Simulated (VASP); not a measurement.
# Fe (Im-3m) in VASP: a series of runs

Runs on Fe. Level: r2SCAN. Tasks: single point.

All numbers are computed with VASP 6.6.1; they aren't measurements. Logs are shortened: lines on timing, memory, paths and dates and some standing lists are left out, and cuts for length are marked.

## (1) The cell of the first run

The structure is cubic, space group Im-3m (No. 229). The conventional cell has a = 2.730 Å, b = 2.730 Å, c = 2.730 Å, α = 90.00°, β = 90.00°, γ = 90.00°. Within 3.1 Å of Fe (site symmetry m-3m) lie 14 Fe at 2.36 to 2.73 Å.

## (2) Single point, r2SCAN

POSCAR

```
Fe
1.0
   -1.3650158294      1.3650158294      1.3650158294
    1.3650158294     -1.3650158294      1.3650158294
    1.3650158294      1.3650158294     -1.3650158294
Fe
1
Direct
    0.0000000000      0.0000000000      0.0000000000
```

INCAR.step1

```
PREC = Accurate ; ENCUT = 660
ISMEAR = -1 ; SIGMA = 0.1
LREAL = False ; LASPH = True
NELM = 120 ; NBANDS = 10
GGA = PE ; ALGO = Normal
EDIFF = 1E-5 ; LWAVE = True
LCHARG = False ; GGA_COMPAT = False
```

INCAR.step2

```
PREC = Accurate ; ENCUT = 660
EDIFF = 1E-6 ; ISMEAR = -1
SIGMA = 0.1 ; LREAL = False
LASPH = True ; NELM = 120
ALGO = Normal ; ISIF = 2
LWAVE = False ; LCHARG = False
METAGGA = R2SCAN ; LMIXTAU = True
NBANDS = 10 ; ISTART = 1
GGA_COMPAT = False
```

KPOINTS

```
regular mesh
0
Gamma
  10 10 10
```

Potentials or basis: VASP PAW PBE potentials, release 64 (Fe).

The run is started by

```sh
cat potpaw_PBE.64/Fe/POTCAR > POTCAR
cp INCAR.step1 INCAR
mpirun -np 1 vasp_std > vasp.out
cp INCAR.step2 INCAR
mpirun -np 1 vasp_std > vasp.out
```

OUTCAR:

```text
PREC = Accurate
   ENCUT = 660
   EDIFF = 1E-6
   ISMEAR = -1
   LREAL = False
   LASPH = True
   NELM = 120
   ISIF = 2
   METAGGA = R2SCAN
   ISTART = 1

 ion  position               nearest neighbor table
   1  0.000  0.000  0.000-

  LATTYP: Found a body centered cubic cell.
 ALAT       =     2.7300316588

  Lattice vectors:

 A1 = (  -1.3650158294,   1.3650158294,   1.3650158294)
 A2 = (   1.3650158294,  -1.3650158294,   1.3650158294)
 A3 = (   1.3650158294,   1.3650158294,  -1.3650158294)

Analysis of symmetry for initial positions (statically):
=====================================================================
 Subroutine PRICEL returns:
 Original cell was already a primitive cell.

 Routine SETGRP: Setting up the symmetry group for a
 body centered cubic supercell.

 Subroutine GETGRP returns: Found 48 space group operations
 (whereof 48 operations were pure point group operations)
 out of a pool of 48 trial point group operations.

The static configuration has the point symmetry O_h .

Analysis of symmetry for dynamics (positions and initial velocities):
=====================================================================
 Subroutine PRICEL returns:
 Original cell was already a primitive cell.

 Routine SETGRP: Setting up the symmetry group for a
 body centered cubic supercell.

 Subroutine GETGRP returns: Found 48 space group operations
 (whereof 48 operations were pure point group operations)
 out of a pool of 48 trial point group operations.

The dynamic configuration has the point symmetry O_h .

 Subroutine INISYM returns: Found 48 space group operations
 (whereof 48 operations are pure point group operations),
 and found     1 'primitive' translations

----------------------------------------------------------------------------------------

                                     Primitive cell

  volume of cell :      10.1736

  direct lattice vectors                    reciprocal lattice vectors
    -1.365015829  1.365015829  1.365015829     0.000000000  0.366296118  0.366296118
     1.365015829 -1.365015829  1.365015829     0.366296118  0.000000000  0.366296118
     1.365015829  1.365015829 -1.365015829     0.366296118  0.366296118  0.000000000

  length of vectors
     2.364276770  2.364276770  2.364276770     0.518020939  0.518020939  0.518020939

  position of ions in fractional coordinates (direct lattice)
     0.000000000  0.000000000  0.000000000

  ion indices of the primitive-cell ions
   primitive index   ion index
                 1           1

----------------------------------------------------------------------------------------

 KPOINTS: regular mesh

Automatic generation of k-mesh.
 Grid dimensions read from file:
 generate k-points for:   10   10   10

 Generating k-lattice:

  Cartesian coordinates                     Fractional coordinates (reciprocal lattice)
     0.000000000  0.036629612  0.036629612     0.100000000  0.000000000  0.000000000
     0.036629612  0.000000000  0.036629612     0.000000000  0.100000000  0.000000000
     0.036629612  0.036629612  0.000000000     0.000000000  0.000000000  0.100000000

  Length of vectors
     0.051802094  0.051802094  0.051802094

  Shift w.r.t. Gamma in fractional coordinates (k-lattice)
     0.000000000  0.000000000  0.000000000

 Subroutine IBZKPT returns following result:
 ===========================================

 Found     47 irreducible k-points:

 Following reciprocal coordinates:
            Coordinates               Weight
  0.000000  0.000000  0.000000      1.000000
  0.100000  0.000000  0.000000     12.000000
  0.200000  0.000000  0.000000     12.000000
  0.300000  0.000000  0.000000     12.000000
  0.400000  0.000000  0.000000     12.000000
  0.500000  0.000000  0.000000      6.000000
[... 16 lines left out ...]
  0.300000  0.300000  0.100000      8.000000
 -0.300000  0.300000  0.100000     24.000000
 [... further k-points ...]
   k-points           NKPTS =     47   k-points in BZ     NKDIM =     47   number of bands    NBANDS=     10
   number of dos      NEDOS =    301   number of ions     NIONS =      1
   total plane-waves  NPLWV =   8000
   dimension x,y,z NGX =    20 NGY =   20 NGZ =   20
   dimension x,y,z NGXF=    40 NGYF=   40 NGZF=   40
   ions per type =               1
   NGX,Y,Z   is equivalent  to a cutoff of  14.06, 14.06, 14.06 a.u.
   NGXF,Y,Z  is equivalent  to a cutoff of  28.13, 28.13, 28.13 a.u.
 SYSTEM =  unknown system
   PREC   = accura    normal or accurate (medium, high low for compatibility)
   ISTART =      1    job   : 0-new  1-cont  2-samecut
   ICHARG =      0    charge: 1-file 2-atom 10-const
   ISPIN  =      1    spin polarized calculation?
   LNONCOLLINEAR =      F non collinear calculations
   LSORBIT =      F    spin-orbit coupling
   LASPH  =      T    aspherical Exc in radial PAW
   ENCUT  =  660.0 eV  48.51 Ry    6.96 a.u.   4.95  4.95  4.95*2*pi/ulx,y,z
   NELM   =    120;   NELMIN=  2; NELMDL=  0     # of ELM steps
   EDIFF  = 0.1E-05   stopping-criterion for ELM
   LREAL  =      F    real-space projection
   EDIFFG = 0.1E-04   stopping-criterion for IOM
   NSW    =      0    number of steps for IOM
   IBRION =     -1    ionic relax: 0-MD 1-quasi-New 2-CG
   NFREE  =      0    steps in history (QN), initial steepest desc. (CG)
   ISIF   =      2    stress and relaxation
   ISYM   =      2    0-nonsym 1-usesym 2-fastsym
   POTIM  = 0.5000    time-step for ionic-motion
   TEBEG  =    0.0;   TEEND  =   0.0 temperature during run
   PSTRESS=    0.0 pullay stress
   NELECT =       8.0000    total number of electrons
   NUPDOWN=      -1.0000    fix difference up-down
   EMIN   =  10.00;   EMAX   =-10.00  energy-range for DOS
   EFERMI =   0.00;   METHOD = LEGACY
   ISMEAR =    -1;   SIGMA  =   0.10  broadening in eV -4-tet -1-fermi 0-gaus
   EFERMI_NEDOS =   21; number of points for ismear=-14 and -15
   IALGO  =     38    algorithm
   IMIX   =      4    mixing-type and parameters
     AMIX     =   0.40;   BMIX     =  1.00
     AMIX_MAG =   1.60;   BMIX_MAG =  1.00
  volume/ion in A,a.u.               =      10.17        68.65
  Fermi-wavevector in a.u.,A,eV,Ry     =   1.511056  2.855481 31.066038  2.283289
  Thomas-Fermi vector in A             =   2.621164
   LORBIT       =      0    0 simple, 1 ext, 2 COOP (PROOUT), +10 PAW based schemes
   METAGGA = R2SCAN    functional components
   LHFCALC =     F    Hartree Fock is set to
   AEXX    =    0.0000 exact exchange contribution
   IVDW    =     0    specifies the selected vdW correction
   LEPSILON=     F    determine dielectric tensor
   LRPA    =     F    only Hartree local field effects (RPA)
 non-spin polarized calculation
  energy-cutoff  :      660.00
  volume of cell :       10.17
 maximum number of plane-waves:       402
   NGX =  9   NGY =  9   NGZ =  9

 number of electron       7.9999999 magnetization

 Free energy of the ion-electron system (eV)
  ---------------------------------------------------
  ext. energy  EPLUGINS =         0.00000000
  ---------------------------------------------------
  free energy    TOTEN  =       -13.34831361 eV

  energy without entropy =      -13.25683021  energy(sigma->0) =      -13.30257191

 E-fermi :   6.9676     XC(G=0): -15.0351

 val. band max:        6.9500275041   @ k =  -0.3000   0.3000   0.1000
 cond. band min:       6.9797644793   @ k =   0.0000   0.0000   0.0000
 fundamental gap:      0.0297369752
 Fermi energy:         6.9676004029

 k-point     1 :       0.0000    0.0000    0.0000
  band No.  band energies     occupation
      1      -2.6297      2.00000
      2       4.9564      2.00000
      3       4.9564      2.00000
      4       4.9564      2.00000
      5       6.9798      0.93925
      6       6.9798      0.93925
      7      34.1410      0.00000
      8      34.1410      0.00000
      9      34.1410      0.00000
     10      40.2253      0.00000

 k-point     2 :       0.1000    0.0000    0.0000
  band No.  band energies     occupation
      1      -2.1614      2.00000
      2       4.8103      2.00000
      3       4.9314      2.00000
      4       5.2304      2.00000
      5       6.8368      1.57443
      6       6.9924      0.87667
      7      31.7657      0.00000
      8      33.5082      0.00000
      9      33.9605      0.00000
     10      39.5799      0.00000

 k-point     3 :       0.2000    0.0000    0.0000
  band No.  band energies     occupation
      1      -0.8702      2.00000
      2       4.4397      2.00000
      3       4.7912      2.00000
      4       5.9855      1.99989
      5       6.6544      1.91639
      6       7.0386      0.65931
      7      27.2837      0.00000
      8      31.5132      0.00000
      9      33.6095      0.00000
     10      36.4983      0.00000

 k-point     4 :       0.3000    0.0000    0.0000
  band No.  band energies     occupation
      1       0.7298      2.00000
      2       4.0035      2.00000
      3       4.8425      2.00000
      4       6.7165      1.84979
      5       7.0110      0.78636
      6       7.1231      0.34866
      7      22.4493      0.00000
      8      29.2795      0.00000
      9      33.3141      0.00000
     10      33.3696      0.00000
[... 222 lines left out ...]
 k-point    22 :      -0.2000    0.2000    0.1000
  band No.  band energies     occupation
      1      -0.4605      2.00000
      2       4.6887      2.00000
      3       4.8633      2.00000
      4       5.9153      1.99995
      5       6.1100      1.99962
      6       7.3369      0.04858
      7      27.4600      0.00000
      8      30.7767      0.00000
      9      31.5896      0.00000
     10      35.6805      0.00000

 k-point    23 :       0.3000    0.3000    0.1000
  band No.  band energies     occupation
      1       3.0806      2.00000
      2       3.8653      2.00000
      3       3.8653      2.00000
      4       7.2316      0.13315
      5       7.2317      0.13315
      6      15.3417      0.00000
      7      15.3417      0.00000
      8      18.4604      0.00000
      9      24.1786      0.00000
     10      43.0121      0.00000

 k-point    24 :      -0.3000    0.3000    0.1000
  band No.  band energies     occupation
      1       1.0766      2.00000
      2       4.2900      2.00000
      3       4.6427      2.00000
      4       6.2890      1.99774
      5       6.9500      1.08764
      6       7.5759      0.00455
      7      22.7502      0.00000
      8      28.7336      0.00000
      9      29.7990      0.00000
     10      36.7358      0.00000

 [... further k-points ...]
[... 5 lines left out ...]
  --------------------------------------------------------------------------------------
  -------------------------------------------------------------------------------------
  Total        0.0420116      0.0420116      0.0420116     -0.0000000      0.0000000     -0.0000000
  in kB        6.6161746      6.6161746      6.6161746     -0.0000000      0.0000000     -0.0000000
  external PRESSURE =       6.6161746 kB  Pullay stress =       0.0000000 kB

 VOLUME and BASIS-vectors are now :
 -----------------------------------------------------------------------------
  energy-cutoff  :      660.00
  volume of cell :       10.17
      direct lattice vectors                 reciprocal lattice vectors
    -1.365015829  1.365015829  1.365015829     0.000000000  0.366296118  0.366296118
     1.365015829 -1.365015829  1.365015829     0.366296118  0.000000000  0.366296118
     1.365015829  1.365015829 -1.365015829     0.366296118  0.366296118  0.000000000

 POSITION                                       TOTAL-FORCE (eV/Angst)
 -----------------------------------------------------------------------------------
      0.00000      0.00000      0.00000         0.000000     -0.000000      0.000000
 -----------------------------------------------------------------------------------
    total drift:                                0.000000     -0.000000      0.000000

  FREE ENERGIE OF THE ION-ELECTRON SYSTEM (eV)
  ---------------------------------------------------
  free  energy   TOTEN  =       -13.3483136076 eV

  energy  without entropy=      -13.2568302123  energy(sigma->0) =      -13.30257191
```

It took 16 s on 1 thread of Intel Xeon Platinum 8559C (Emerald Rapids), shared host; peak memory 0.13 GiB.

Results:

```
Free energy            : -13.3483 eV
Pressure               : 0.7 GPa
Band gap on the k mesh : zero (band 4 reaches 7.99 eV, above the bottom of band 5 at 5.97 eV)
```

Levels at points of the mesh, in eV from the Fermi level:
```tsv
k point	band 2	band 3	band 4	band 5	band 6	band 7
(0.00, 0.00, 0.00)	-2.01	-2.01	-2.01	0.01	0.01	27.17
(0.50, 0.00, 0.00)	-3.43	-0.05	0.29	0.36	1.36	9.17
(0.50, 0.50, 0.50)	-5.06	1.02	1.02	1.02	11.31	11.31
```

Caveat: the PAW data sets were made with another functional, which shifts forces and pressure a little; the run has no spin polarisation.

## (3) Single point, r2SCAN

POSCAR is that of step 2.

INCAR.step1

```
ALGO = Normal ; EDIFF = 1E-5
ENCUT = 660 ; GGA = PE
GGA_COMPAT = F ; ISMEAR = -1
LASPH = T ; LCHARG = F
LREAL = F ; LWAVE = T
NBANDS = 10 ; NELM = 120
PREC = Accurate ; SIGMA = 0.1
```

INCAR.step2

```
ALGO = Normal ; EDIFF = 1E-6
ENCUT = 660 ; GGA_COMPAT = F
ISIF = 2 ; ISMEAR = -1
ISTART = 1 ; LASPH = T
LCHARG = F ; LMIXTAU = T
LREAL = F ; LWAVE = F
METAGGA = R2SCAN ; NBANDS = 10
NELM = 120 ; PREC = Accurate
SIGMA = 0.1
```

KPOINTS

```
k-points
0
Gamma
  13 13 13
```

Potentials or basis: VASP PAW PBE potentials, release 64 (Fe).

The run is started by

```sh
cat potpaw_PBE.64/Fe/POTCAR > POTCAR
cp INCAR.step1 INCAR
mpirun -np 1 vasp_std > vasp.out
cp INCAR.step2 INCAR
mpirun -np 1 vasp_std > vasp.out
```

Wall time 22 s (1 thread of Intel Xeon Platinum 8559C (Emerald Rapids), shared host); peak memory 0.13 GiB.

The run converged. Its results:

* Free energy: -13.3455 eV
* Pressure: 0.7 GPa
* Band gap on the k mesh: zero (band 4 reaches 7.87 eV, above the bottom of band 5 at 5.84 eV)

Levels at points of the mesh, in eV from the Fermi level:
| k point | band 1 | band 2 | band 3 | band 4 | band 5 | band 6 | band 7 | band 8 | band 9 |
| --- | --- | --- | --- | --- | --- | --- | --- | --- | --- |
| (0.00, 0.00, 0.00) | -9.60 | -2.01 | -2.01 | -2.01 | 0.00 | 0.00 | 27.17 | 27.17 | 27.17 |

Caveat: the PAW data sets were made with another functional, which shifts forces and pressure a little; the run has no spin polarisation. Spin polarisation is off, so any magnetic state and its effect on volume and gap are missing.

## (4) Single point, r2SCAN

POSCAR is that of step 3.

INCAR.step1

```
PREC     = Accurate       # precision mode
ENCUT    = 660            # plane-wave cutoff, eV
ISMEAR   = -1             # smearing method
SIGMA    = 0.1            # smearing width, eV
LREAL    = False          # projectors in reciprocal space
LASPH    = True           # aspherical terms in the spheres
NELM     = 120            # most SCF steps
NBANDS   = 10             # bands
GGA      = PE             # functional
ALGO     = Normal         # electronic algorithm
EDIFF    = 1E-5           # SCF threshold, eV
LWAVE    = True           # write WAVECAR
LCHARG   = False          # write CHGCAR
GGA_COMPAT= False
```

INCAR.step2

```
PREC     = Accurate       # precision mode
ENCUT    = 660            # plane-wave cutoff, eV
EDIFF    = 1E-6           # SCF threshold, eV
ISMEAR   = -1             # smearing method
SIGMA    = 0.1            # smearing width, eV
LREAL    = False          # projectors in reciprocal space
LASPH    = True           # aspherical terms in the spheres
NELM     = 120            # most SCF steps
ALGO     = Normal         # electronic algorithm
ISIF     = 2              # what is computed and relaxed
LWAVE    = False          # write WAVECAR
LCHARG   = False          # write CHGCAR
METAGGA  = R2SCAN         # meta-GGA
LMIXTAU  = True         
NBANDS   = 10             # bands
ISTART   = 1            
GGA_COMPAT= False
```

KPOINTS

```
Automatic mesh
0
Gamma
  16 16 16
```

The run is started by

```sh
cat potpaw_PBE.64/Fe/POTCAR > POTCAR
cp INCAR.step1 INCAR
mpirun -np 1 vasp_std > vasp.out
cp INCAR.step2 INCAR
mpirun -np 1 vasp_std > vasp.out
```

Wall time 35 s (1 thread of Intel Xeon Platinum 8559C (Emerald Rapids), shared host); peak memory 0.14 GiB.

Results (log left out):

| Property | Result |
| --- | --- |
| Free energy | -13.3456 eV |
| Pressure | 0.6 GPa |
| Band gap on the k mesh | zero (band 4 reaches 7.98 eV, above the bottom of band 5 at 5.86 eV) |

Levels at points of the mesh, in eV from the Fermi level:
```
           k point  band 2  band 3  band 4  band 5  band 6  band 7
(0.00, 0.00, 0.00)   -2.01   -2.01   -2.01    0.00    0.00   27.17
(0.50, 0.00, 0.00)   -3.43   -0.06    0.28    0.36    1.36    9.17
(0.50, 0.50, 0.50)   -5.06    1.02    1.02    1.02   11.31   11.31
```

Caveat: the PAW data sets were made with another functional, which shifts forces and pressure a little; the run has no spin polarisation.

## (5) Summary

| k mesh | gap on the mesh (eV) | pressure (GPa) |
| --- | --- | --- |
| 10 × 10 × 10 | none | 0.7 |
| 13 × 13 × 13 | none | 0.7 |
| 16 × 16 × 16 | none | 0.6 |

Alike in all rows: task single point; level r2SCAN; potentials or basis VASP PAW PBE potentials, release 64 (Fe); no spin polarisation; cell as given; cutoff (eV) 660; smearing fermi-dirac 0.1 eV.

Every run on the cell as given and a fine mesh finds a metal.

Caveats: the PAW data sets were made with another functional, which shifts forces and pressure a little; the run has no spin polarisation.

Absolute energies hang on the potentials; compare differences alone.
